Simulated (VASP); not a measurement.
Input of a VASP 6.6.1 run:

Contents of INCAR:

```
SYSTEM = Ta
PREC     = Accurate       ! precision mode
ENCUT    = 500            ! plane-wave cutoff, eV
EDIFF    = 1E-6           ! SCF threshold, eV
ISMEAR   = 0              ! smearing method
SIGMA    = 0.1            ! smearing width, eV
LREAL    = .False.        ! projectors in reciprocal space
LASPH    = .True.         ! aspherical terms in the spheres
NELM     = 120            ! most SCF steps
ALGO     = Normal         ! electronic algorithm
ISIF     = 2              ! what is computed and relaxed
LWAVE    = .False.        ! write WAVECAR
LCHARG   = .True.         ! write CHGCAR
GGA      = PE             ! functional
IVDW     = 12             ! dispersion correction
LELF     = .True.         ! ELF
LVHAR    = .True.       
NBANDS   = 12             ! bands
GGA_COMPAT= .False.
```

Contents of KPOINTS:

```
regular mesh
0
Gamma
  18 18 18
  0 0 0
```

The input POSCAR:

```
Ta
1.0
   -1.6425382249      1.6425382249      1.6425382249
    1.6425382249     -1.6425382249      1.6425382249
    1.6425382249      1.6425382249     -1.6425382249
Ta
1
Direct
    0.0000000000      0.0000000000      0.0000000000
```

Potentials or basis: VASP PAW PBE potentials, release 64 (Ta_pv).

Command:

```console
$ cat potpaw_PBE.64/Ta_pv/POTCAR > POTCAR
$ mpirun -np 1 vasp_std > vasp.out
```

Task: Predict the band gap on the k mesh.

Result: Zero (an odd number of electrons rules out a gap without spin polarisation).

Task: What does it give for the pressure?

Result: 0.1 GPa.

Task: Estimate the dispersion energy per atom.

Result: -0.673 eV.

Caveat: spin-orbit coupling is left out, which moves the levels of the heavy elements.

Timing: the PBE+D3(BJ) single point behind this took 18 s of wall time on one MPI rank of Intel Xeon (Emerald Rapids). The host was shared with other jobs, which can slow a run.
